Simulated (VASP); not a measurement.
A run of VASP 6.6.1 is set up as follows.

File INCAR:

```
ALGO = Normal
EDIFF = 1E-6
ENCUT = 520
GGA = CA
ISIF = 2
ISMEAR = -1
ISPIN = 2
LASPH = True
LCHARG = False
LMAXMIX = 6
LORBIT = 11
LREAL = False
LWAVE = False
MAGMOM = 7 0
NBANDS = 26
NELM = 150
PREC = Accurate
SIGMA = 0.05
```

File KPOINTS:

```
k-points
0
Gamma
  11 11 11
```

Contents of POSCAR:

```
GdCu
1.0
    3.3559104679      0.0000000000      0.0000000000
    0.0000000000      3.3559104679      0.0000000000
    0.0000000000      0.0000000000      3.3559104679
Gd Cu
1 1
Direct
    0.5000000000      0.5000000000      0.5000000000
    0.0000000000      0.0000000000      0.0000000000
```

Potentials or basis: VASP PAW PBE potentials, release 64 (Gd, Cu).

Run with:

```bash
$ cat potpaw_PBE.64/Gd/POTCAR potpaw_PBE.64/Cu/POTCAR > POTCAR
$ mpirun -np 1 vasp_std > vasp.out
```

(1) Predict the net moment.

(2) Predict the site moments.

(3) Estimate the pressure.

## Answers

(1) 7.09 μB per cell.

(2) Gd +6.79; Cu +0.02 μB.

(3) 3.4 GPa.

Caveat: the cell stands under pressure; the PAW data sets were made with another functional, which shifts forces and pressure a little.

The LDA single point behind this (2 atoms in its input) needed 85 s of wall time on one MPI rank of Intel Xeon 6975P-C (Granite Rapids). The host was shared with other jobs.
